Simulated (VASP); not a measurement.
Here is a VASP 6.6.1 calculation.

File INCAR:

```
SYSTEM = Hg
ALGO = Normal
EDIFF = 1E-6
ENCUT = 500
GGA = PE
GGA_COMPAT = .False.
ISIF = 2
ISMEAR = 0
LASPH = .True.
LCHARG = .True.
LELF = .True.
LREAL = .False.
LVHAR = .True.
LWAVE = .False.
NBANDS = 12
NELM = 120
PREC = Accurate
SIGMA = 0.1
```

KPOINTS

```
k-points
0
Gamma
  8 8 8
  0 0 0
```

The input POSCAR:

```
Hg
1.0
    0.0000000000      2.2343644656      2.2343644656
    2.2343644656      0.0000000000      2.2343644656
    2.2343644656      2.2343644656      0.0000000000
Hg
1
Direct
    0.0000000000      0.0000000000      0.0000000000
```

Potentials or basis: VASP PAW PBE potentials, release 64 (Hg).

Run with:

```console
$ cat potpaw_PBE.64/Hg/POTCAR > POTCAR
$ mpirun -np 1 vasp_std > vasp.out
```

(1) Predict the pressure.

(2) Estimate the band gap on the k mesh.

Results:

(1) 7.8 GPa.

(2) zero (bands 6 and 7 overlap by 2.10 eV).

Caveat: the cell differs from its parent crystal (Mg replaced by Hg, lengths x 0.962, strained); the cell stands under pressure; spin-orbit coupling is left out, which moves the levels of the heavy elements.

Time and hardware: the PBE single point behind this needed 5.6 s (wall time) on one MPI rank of Intel Xeon Platinum 8259CL (Skylake/Cascade Lake). The host was shared with other jobs, which can slow a run.
